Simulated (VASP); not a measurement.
# PtS2 in VASP: a series of runs

The runs below take PtS2 through single point, with HSE06, r2SCAN.

Everything below comes from runs of VASP 6.6.1. Logs are shortened: lines on timing, memory, paths and dates and some standing lists are left out, and cuts for length are marked.

### Step 1. The cell of the first run

The cell holds a slab with vacuum, 3 atoms: a = 3.538 Å, b = 3.538 Å, c = 29.685 Å, α = 90.00°, β = 90.00°, γ = 120.00°.

### Step 2. Single point, HSE06

Input file POSCAR:

```
PtS2
1.0
    3.5380032266      0.0000000000      0.0000000000
   -1.7690016133      3.0640006729      0.0000000000
    0.0000000000      0.0000000000     29.6849614792
Pt S
1 2
Direct
    0.0000000000      0.0000000000      0.3031838194
    0.3333333333      0.6666666667      0.3449445073
    0.6666666667      0.3333333333      0.2614231315
```

Input file INCAR.step1:

```
SYSTEM = PtS2
  PREC = Accurate
  ENCUT = 520
  EDIFF = 1E-5
  ISMEAR = 0
  SIGMA = 0.01
  LREAL = .False.
  LASPH = .True.
  NELM = 60
  ALGO = Normal
  ISIF = 2
  LWAVE = .True.
  LCHARG = .False.
  LDIPOL = .True.
  IDIPOL = 3
  DIPOL = 0.5 0.5 0.303
  NBANDS = 18
  GGA = PE
```

Input file INCAR.step2:

```
SYSTEM = PtS2
  PREC = Accurate
  ENCUT = 520
  EDIFF = 1E-6
  ISMEAR = 0
  SIGMA = 0.01
  LREAL = .False.
  LASPH = .True.
  NELM = 60
  ALGO = Normal
  ISIF = 2
  LWAVE = .False.
  LCHARG = .False.
  LDIPOL = .True.
  IDIPOL = 3
  DIPOL = 0.5 0.5 0.303
  GGA = PE
  LHFCALC = .True.
  HFSCREEN = 0.2079
  PRECFOCK = Normal
  NBANDS = 18
  ISTART = 1
```

Input file KPOINTS:

```
Automatic mesh
0
Gamma
  6 6 1
  0 0 0
```

Potentials or basis: VASP PAW PBE potentials, release 64 (Pt, S).

The run is started by

```
$ cat potpaw_PBE.64/Pt/POTCAR potpaw_PBE.64/S/POTCAR > POTCAR
$ cp INCAR.step1 INCAR
$ mpirun -np 1 vasp_std > vasp.out
$ cp INCAR.step2 INCAR
$ mpirun -np 1 vasp_std > vasp.out
```

OUTCAR:

```text
SYSTEM = PtS2
   PREC = Accurate
   ENCUT = 520
   EDIFF = 1E-6
   ISMEAR = 0
   LREAL = .False.
   LASPH = .True.
   NELM = 60
   ISIF = 2
   GGA = PE
   LHFCALC = .True.
   HFSCREEN = 0.2079
   PRECFOCK = Normal
   ISTART = 1

 ion  position               nearest neighbor table
   1  0.000  0.000  0.303-   3 2.39   2 2.39   3 2.39   2 2.39   3 2.39   2 2.39
   2  0.333  0.667  0.345-   1 2.39   1 2.39   1 2.39
   3  0.667  0.333  0.261-   1 2.39   1 2.39   1 2.39

  LATTYP: Found a hexagonal cell.
 ALAT       =     3.5380032266
 C/A-ratio  =     8.3903149822

  Lattice vectors:

 A1 = (   3.5380032266,   0.0000000000,   0.0000000000)
 A2 = (  -1.7690016133,   3.0640006729,   0.0000000000)
 A3 = (   0.0000000000,   0.0000000000,  29.6849614792)

Analysis of symmetry for initial positions (statically):
=====================================================================
 Subroutine PRICEL returns:
 Original cell was already a primitive cell.

 Routine SETGRP: Setting up the symmetry group for a
 hexagonal supercell.

 Subroutine GETGRP returns: Found 12 space group operations
 (whereof  6 operations were pure point group operations)
 out of a pool of 24 trial point group operations.

The static configuration has the point symmetry C_3v.
 The point group associated with its full space group is D_3d.

Analysis of symmetry for dynamics (positions and initial velocities):
=====================================================================
 Subroutine PRICEL returns:
 Original cell was already a primitive cell.

 Routine SETGRP: Setting up the symmetry group for a
 hexagonal supercell.

 Subroutine GETGRP returns: Found 12 space group operations
 (whereof  6 operations were pure point group operations)
 out of a pool of 24 trial point group operations.

The dynamic configuration has the point symmetry C_3v.
 The point group associated with its full space group is D_3d.

 Subroutine INISYM returns: Found 12 space group operations
 (whereof  6 operations are pure point group operations),
 and found     1 'primitive' translations

----------------------------------------------------------------------------------------

                                     Primitive cell

  volume of cell :     321.7982

  direct lattice vectors                    reciprocal lattice vectors
     3.538003227  0.000000000  0.000000000     0.282645305  0.163185343  0.000000000
    -1.769001613  3.064000673  0.000000000     0.000000000  0.326370686  0.000000000
     0.000000000  0.000000000 29.684961479     0.000000000  0.000000000  0.033687091

  length of vectors
     3.538003227  3.538003227 29.684961479     0.326370686  0.326370686  0.033687091

  position of ions in fractional coordinates (direct lattice)
     0.000000000  0.000000000  0.303183819
     0.333333333  0.666666667  0.344944507
     0.666666667  0.333333333  0.261423132

  ion indices of the primitive-cell ions
   primitive index   ion index
                 1           1
                 2           2
                 3           3

----------------------------------------------------------------------------------------

 KPOINTS: Automatic mesh

Automatic generation of k-mesh.
 Grid dimensions read from file:
 generate k-points for:    6    6    1

 Generating k-lattice:

  Cartesian coordinates                     Fractional coordinates (reciprocal lattice)
     0.047107551  0.027197557  0.000000000     0.166666667 -0.000000000  0.000000000
     0.000000000  0.054395114  0.000000000     0.000000000  0.166666667  0.000000000
     0.000000000  0.000000000  0.033687091     0.000000000  0.000000000  1.000000000

  Length of vectors
     0.054395114  0.054395114  0.033687091

  Shift w.r.t. Gamma in fractional coordinates (k-lattice)
     0.000000000  0.000000000  0.000000000

 Subroutine IBZKPT returns following result:
 ===========================================

 Found      7 irreducible k-points:

 Following reciprocal coordinates:
            Coordinates               Weight
  0.000000  0.000000  0.000000      1.000000
  0.166667 -0.000000  0.000000      6.000000
  0.333333 -0.000000  0.000000      6.000000
  0.500000  0.000000  0.000000      3.000000
  0.166667  0.166667  0.000000      6.000000
  0.333333  0.166667  0.000000     12.000000
  0.333333  0.333333  0.000000      2.000000
   k-points           NKPTS =      7   k-points in BZ     NKDIM =     36   number of bands    NBANDS=     18
   number of dos      NEDOS =    301   number of ions     NIONS =      3
   total plane-waves  NPLWV = 175616
   dimension x,y,z NGX =    28 NGY =   28 NGZ =  224
   dimension x,y,z NGXF=    56 NGYF=   56 NGZF=  448
   ions per type =               1   2
   NGX,Y,Z   is equivalent  to a cutoff of  13.16, 13.16, 12.54 a.u.
   NGXF,Y,Z  is equivalent  to a cutoff of  26.31, 26.31, 25.09 a.u.
 SYSTEM =  PtS2
   PREC   = accura    normal or accurate (medium, high low for compatibility)
   ISTART =      1    job   : 0-new  1-cont  2-samecut
   ICHARG =      0    charge: 1-file 2-atom 10-const
   ISPIN  =      1    spin polarized calculation?
   LNONCOLLINEAR =      F non collinear calculations
   LSORBIT =      F    spin-orbit coupling
   LASPH  =      T    aspherical Exc in radial PAW
   ENCUT  =  520.0 eV  38.22 Ry    6.18 a.u.   6.58  6.58 55.19*2*pi/ulx,y,z
   NELM   =     60;   NELMIN=  2; NELMDL=  0     # of ELM steps
   EDIFF  = 0.1E-05   stopping-criterion for ELM
   LREAL  =      F    real-space projection
   EDIFFG = 0.1E-04   stopping-criterion for IOM
   NSW    =      0    number of steps for IOM
   IBRION =     -1    ionic relax: 0-MD 1-quasi-New 2-CG
   NFREE  =      0    steps in history (QN), initial steepest desc. (CG)
   ISIF   =      2    stress and relaxation
   ISYM   =      3    0-nonsym 1-usesym 2-fastsym
   POTIM  = 0.5000    time-step for ionic-motion
   TEBEG  =    0.0;   TEEND  =   0.0 temperature during run
   PSTRESS=    0.0 pullay stress
   NELECT =      22.0000    total number of electrons
   NUPDOWN=      -1.0000    fix difference up-down
   EMIN   =  10.00;   EMAX   =-10.00  energy-range for DOS
   EFERMI =   0.00;   METHOD = LEGACY
   ISMEAR =     0;   SIGMA  =   0.01  broadening in eV -4-tet -1-fermi 0-gaus
   EFERMI_NEDOS =   21; number of points for ismear=-14 and -15
   IALGO  =     38    algorithm
   IMIX   =      1    mixing-type and parameters
     AMIX     =   0.40;   BMIX     =  1.00
     AMIX_MAG =   1.60;   BMIX_MAG =  1.00
  volume/ion in A,a.u.               =     107.27       723.87
  Fermi-wavevector in a.u.,A,eV,Ry     =   0.669403  1.264989  6.096782  0.448101
  Thomas-Fermi vector in A             =   1.744608
   LORBIT       =      0    0 simple, 1 ext, 2 COOP (PROOUT), +10 PAW based schemes
   GGA     = PE    functional components
   LHFCALC =     T    Hartree Fock is set to
   PRECFOCK=normal    Normal, Fast or Accurate (Low or Medium for compatibility)
   ENCUT4O =  -1.0   cutoff for four orbital integrals eV
   NKREDX  =     1    reduce k-point grid by
   NKREDY  =     1    reduce k-point grid by
   NKREDZ  =     1    reduce k-point grid by
   AEXX    =    0.2500 exact exchange contribution
   HFSCREEN=    0.2079 screening length (either q_TF or 0.3 A-1)
   HFSCREENC=   0.2079 screening length for correlation (either q_TF or 0.3 A-1)
   ENCUTFOCK=  -1.0 apply spherical cutoff to Coloumb kernel
   IVDW    =     0    specifies the selected vdW correction
   LEPSILON=     F    determine dielectric tensor
   LRPA    =     F    only Hartree local field effects (RPA)
 non-spin polarized calculation
 Gauss-broadening in eV      SIGMA  =   0.01
  energy-cutoff  :      520.00
  volume of cell :      321.80
 maximum number of plane-waves:      8739
 NGX is ok and might be reduce to    28
  NGX = 20; NGY = 20; NGZ =168

 number of electron      22.0000000 magnetization

 dipolmoment           0.000000      0.000000     -0.000019 electrons x Angstroem

 Free energy of the ion-electron system (eV)
  ---------------------------------------------------
  ext. energy  EPLUGINS =         0.00000000
  ---------------------------------------------------
  free energy    TOTEN  =       -18.69481144 eV

  energy without entropy =      -18.69481144  energy(sigma->0) =      -18.69481144

 E-fermi :  -4.8967     XC(G=0):  -1.8231

 val. band max:       -4.9470637899   @ k =   0.1667   0.1667   0.0000
 cond. band min:      -2.0157825401   @ k =   0.1667  -0.0000   0.0000
 fundamental gap:      2.9312812498
 Fermi energy:        -4.8967296984

 k-point     1 :       0.0000    0.0000    0.0000
  band No.  band energies     occupation
      1     -20.3316      2.00000
      2     -17.9091      2.00000
      3     -10.9911      2.00000
      4     -10.9911      2.00000
      5     -10.9087      2.00000
      6      -8.4650      2.00000
[... 10 lines left out ...]
     17       2.2710      0.00000
     18       2.5971      0.00000

 k-point     2 :       0.1667   -0.0000    0.0000
  band No.  band energies     occupation
      1     -19.9580      2.00000
      2     -17.9871      2.00000
      3     -10.9890      2.00000
      4     -10.7493      2.00000
      5     -10.5625      2.00000
      6      -8.9328      2.00000
[... 10 lines left out ...]
     17       2.9724      0.00000
     18       3.2495      0.00000

 k-point     3 :       0.3333   -0.0000    0.0000
  band No.  band energies     occupation
      1     -19.0638      2.00000
      2     -18.1332      2.00000
      3     -11.2063      2.00000
      4     -10.3925      2.00000
      5     -10.0342      2.00000
      6      -9.5410      2.00000
[... 10 lines left out ...]
     17       3.9498      0.00000
     18       4.0860      0.00000

 k-point     4 :       0.5000    0.0000    0.0000
  band No.  band energies     occupation
      1     -18.5597      2.00000
      2     -18.1232      2.00000
      3     -11.9718      2.00000
      4     -10.3592      2.00000
      5      -9.5726      2.00000
      6      -9.0325      2.00000
[... 10 lines left out ...]
     17       5.1948      0.00000
     18       5.6921      0.00000

 k-point     5 :       0.1667    0.1667    0.0000
  band No.  band energies     occupation
      1     -19.3097      2.00000
      2     -18.1044      2.00000
      3     -10.8376      2.00000
      4     -10.5795      2.00000
      5     -10.1270      2.00000
      6      -9.3231      2.00000
[... 10 lines left out ...]
     17       3.5953      0.00000
     18       3.8098      0.00000

 k-point     6 :       0.3333    0.1667    0.0000
  band No.  band energies     occupation
      1     -18.5223      2.00000
      2     -18.1863      2.00000
      3     -11.4209      2.00000
      4     -10.5551      2.00000
      5      -9.7005      2.00000
      6      -9.1589      2.00000
[... 10 lines left out ...]
     17       5.0191      0.00000
     18       5.2983      0.00000

 k-point     7 :       0.3333    0.3333    0.0000
  band No.  band energies     occupation
      1     -18.2167      2.00000
      2     -18.2167      2.00000
      3     -10.7392      2.00000
      4     -10.6736      2.00000
      5     -10.6735      2.00000
      6      -8.7875      2.00000
[... 10 lines left out ...]
     17       5.6342      0.00000
     18       5.8366      0.00000

------------------------ aborting loop because EDIFF is reached ----------------------------------------

 vacuum level on the upper side and lower side of the slab       (xc-potential included)        -0.004        -0.004

  FORCE on cell =-STRESS in cart. coord.  units (eV):
  Direction    XX          YY          ZZ          XY          YZ          ZX
  --------------------------------------------------------------------------------------
  -------------------------------------------------------------------------------------
  Total       -1.0226430     -1.0226430     -0.8636979      0.0000000     -0.0000000      0.0000000
  in kB       -5.0915625     -5.0915625     -4.3002020      0.0000000     -0.0000000      0.0000000
  external PRESSURE =      -4.8277757 kB  Pullay stress =       0.0000000 kB

 VOLUME and BASIS-vectors are now :
 -----------------------------------------------------------------------------
  energy-cutoff  :      520.00
  volume of cell :      321.80
      direct lattice vectors                 reciprocal lattice vectors
     3.538003227  0.000000000  0.000000000     0.282645305  0.163185343  0.000000000
    -1.769001613  3.064000673  0.000000000     0.000000000  0.326370686  0.000000000
     0.000000000  0.000000000 29.684961479     0.000000000  0.000000000  0.033687091

 POSITION                                       TOTAL-FORCE (eV/Angst)
 -----------------------------------------------------------------------------------
      0.00000      0.00000      9.00000         0.000000     -0.000000     -0.000000
     -0.00000      2.04267     10.23966         0.000000      0.000000     -0.334438
      1.76900      1.02133      7.76034        -0.000000      0.000000      0.334438
 -----------------------------------------------------------------------------------
    total drift:                               -0.000000      0.000000     -0.000315

  FREE ENERGIE OF THE ION-ELECTRON SYSTEM (eV)
  ---------------------------------------------------
  free  energy   TOTEN  =       -18.6948114407 eV

  energy  without entropy=      -18.6948114407  energy(sigma->0) =      -18.69481144

 vacuum level on the upper side and lower side of the slab         2.077         2.077
```

Wall time 28 min (1 thread of Intel Xeon 8259CL, shared host); peak memory 0.6 GiB.

What came out:

- Free energy: -18.6948 eV
- Largest force: 0.334 eV/Å
- Band gap on the k mesh: 2.93 eV (least direct gap 2.99 eV)

Forces in eV/Å, atoms in the order of the input:
```
Pt   0.000  0.000  0.000
S    0.000  0.000 -0.334
S    0.000  0.000  0.334
```

Caveat: the PAW data sets were made with another functional, which shifts forces and pressure a little; spin-orbit coupling is left out, which moves the levels of the heavy elements.

### Step 3. Single point, r2SCAN, non-collinear spin, zero start, spin-orbit coupling

POSCAR is that of step 2.

Input file INCAR.step1:

```
PREC     = Accurate       # precision mode
ENCUT    = 520            # plane-wave cutoff, eV
ISMEAR   = 0              # smearing method
SIGMA    = 0.01           # smearing width, eV
LREAL    = F              # projectors in reciprocal space
LASPH    = T              # aspherical terms in the spheres
NELM     = 150            # most SCF steps
MAGMOM   = 0 0 0 0 0 0 0 0 0 # initial moments
LSORBIT  = T              # spin-orbit coupling
GGA_COMPAT= F            
LMAXMIX  = 4              # l up to which the mixer works
LDIPOL   = T            
IDIPOL   = 3            
DIPOL    = 0.5 0.5 0.303
NBANDS   = 35             # bands
GGA      = PE             # functional
ALGO     = Normal         # electronic algorithm
EDIFF    = 1E-4           # SCF threshold, eV
LWAVE    = T              # write WAVECAR
LCHARG   = F              # write CHGCAR
```

Input file INCAR.step2:

```
PREC     = Accurate       # precision mode
ENCUT    = 520            # plane-wave cutoff, eV
EDIFF    = 1E-6           # SCF threshold, eV
ISMEAR   = 0              # smearing method
SIGMA    = 0.01           # smearing width, eV
LREAL    = F              # projectors in reciprocal space
LASPH    = T              # aspherical terms in the spheres
NELM     = 150            # most SCF steps
ALGO     = Normal         # electronic algorithm
ISIF     = 2              # what is computed and relaxed
LWAVE    = F              # write WAVECAR
LCHARG   = F              # write CHGCAR
MAGMOM   = 0 0 0 0 0 0 0 0 0 # initial moments
LORBIT   = 11             # projections on sites
LSORBIT  = T              # spin-orbit coupling
GGA_COMPAT= F            
LORBMOM  = T            
LMAXMIX  = 4              # l up to which the mixer works
LDIPOL   = T            
IDIPOL   = 3            
DIPOL    = 0.5 0.5 0.303
METAGGA  = R2SCAN         # meta-GGA
LMIXTAU  = T            
NBANDS   = 35             # bands
ISTART   = 1
```

Input file KPOINTS:

```
Automatic mesh
0
Gamma
  12 12 1
```

Potentials or basis: VASP PAW PBE potentials, release 64 (Pt, S).

The run is started by

```
$ cat potpaw_PBE.64/Pt/POTCAR potpaw_PBE.64/S/POTCAR > POTCAR
$ cp INCAR.step1 INCAR
$ mpirun -np 1 vasp_ncl > vasp.out
$ cp INCAR.step2 INCAR
$ mpirun -np 1 vasp_ncl > vasp.out
```

It took 2.8 h on 1 thread of Oxide Virtual Turin-like, shared host; peak memory 1.6 GiB.

It converged, with:

| Property | Result |
| --- | --- |
| Free energy | -69.1998 eV |
| Largest force | 0.029 eV/Å |
| Net moment | 0.00 μB per cell |
| Valence electrons inside the program's atomic spheres | Pt 9.42; S 3.65 |

Forces in eV/Å, atoms in the order of the input:
```
Pt   0.000  0.000  0.000
S    0.000  0.000  0.029
S    0.000  0.000 -0.029
```

Moments on the atoms (μB; x, y, z):
```
Pt  0.00 0.00 0.00
S   0.00 0.00 0.00
S   0.00 0.00 0.00
```

Caveat: the PAW data sets were made with another functional, which shifts forces and pressure a little.
